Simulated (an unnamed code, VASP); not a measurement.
# Two plane-wave programs on Mg3CdSe4

File INCAR:

```
SYSTEM = Mg3CdSe4
PREC     = Accurate       ! precision mode
ENCUT    = 600            ! plane-wave cutoff, eV
EDIFF    = 1E-6           ! SCF threshold, eV
ISMEAR   = 0              ! smearing method
SIGMA    = 0.1            ! smearing width, eV
LREAL    = .False.        ! projectors in reciprocal space
LASPH    = .True.         ! aspherical terms in the spheres
NELM     = 80             ! most SCF steps
ALGO     = Normal         ! electronic algorithm
ISIF     = 3              ! what is computed and relaxed
LWAVE    = .False.        ! write WAVECAR
LCHARG   = .False.        ! write CHGCAR
GGA      = PE             ! functional
IBRION   = 2              ! ionic algorithm
NSW      = 90             ! ionic steps
EDIFFG   = -0.04          ! ionic threshold
```

Contents of KPOINTS:

```
Automatic mesh
0
Gamma
  4 4 2
  0 0 0
```

Contents of POSCAR:

```
Mg3CdSe4
1.0
    4.0509000600      0.0000000000      0.0000000000
    0.0000000000      4.0509000600      0.0000000000
    0.0000000000      0.0000000000     11.4576756100
Mg Cd Se
3 1 4
Direct
    0.0000000000      0.0000000000      0.7500000000
    0.5000000000      0.5000000000      0.0000000000
    0.0000000000      0.0000000000      0.2500000000
    0.5000000000      0.5000000000      0.5000000000
    0.5000000000      0.0000000000      0.1250000000
    0.0000000000      0.5000000000      0.3750000000
    0.5000000000      0.0000000000      0.6250000000
    0.0000000000      0.5000000000      0.8750000000
```

Input for the unnamed code:

```yaml
crystal:
  lattice:
    - [4.05090006, 0.0, 0.0]
    - [0.0, 4.05090006, 0.0]
    - [0.0, 0.0, 11.45767561]
  atoms:
    - { symbol: Mg, position: [0.0, 0.0, 0.75] }
    - { symbol: Mg, position: [0.5, 0.5, 0.0] }
    - { symbol: Mg, position: [0.0, 0.0, 0.25] }
    - { symbol: Cd, position: [0.5, 0.5, 0.5] }
    - { symbol: Se, position: [0.5, 0.0, 0.125] }
    - { symbol: Se, position: [0.0, 0.5, 0.375] }
    - { symbol: Se, position: [0.5, 0.0, 0.625] }
    - { symbol: Se, position: [0.0, 0.5, 0.875] }
basis:
  ecutwfc: 420
kpoints:
  mp_grid: { grid: [4, 4, 2] }
hamiltonian:
  xc: pbe
scf:
  occupations: { method: gaussian, width: 0.1 }
  lower_state_search: "off"
output:
  forces: true
  stress: true
  eigenvalues: true
relax:
  adjacent_minimum: "off"
  f_tol: 0.04
  max_steps: 70
  cell: { stress_tol: 0.4 }
```

Alike in both runs: task relaxation of cell and atoms; functional PBE; k mesh 4 × 4 × 2; occupations gaussian, width 0.1 eV; no spin polarisation.

|  | VASP | unnamed code |
| --- | --- | --- |
| version | VASP 6.6.1 | unnamed code |
| potentials or method | VASP PAW PBE potentials, release 64 (Mg, Cd, Se) | scalar-relativistic, plane waves, PAW |
| plane-wave cutoff (eV) | 600 | 420 |
| valence electrons in the cell | 42 | 114 |

|  | VASP | unnamed code | unnamed code less VASP |
| --- | --- | --- | --- |
| gap on the k mesh at the Fermi level, each at its own relaxed structure (eV) | 1.86 | 1.88 | +0.015 |
| relaxed volume (Å³/atom) | 27.63 | 27.53 | -0.096 |
| relaxed length of the cell vector where the two differ most in proportion (Å) | 4.295 | 4.285 | -0.0099 |

VASP's potentials hold 42 valence electrons a cell and the unnamed code's 114, so a difference there can come from the potentials and not from the codes.

Noted on VASP's run: the volume moved by over 15 %.

How long it took:

- unnamed code: 28 s of wall time on 1 thread of an Intel Xeon 6975P-C (Granite Rapids), started by `dft run input.yaml --threads 1 --pin off --max-ram 2560MiB --backend cpu --events-out ev --progress --plain --runs-dir out`.

Each run was timed once on a shared host, so it is rough. The unnamed code's time covers its whole relaxation, of 4 steps. The unnamed code was a development build.
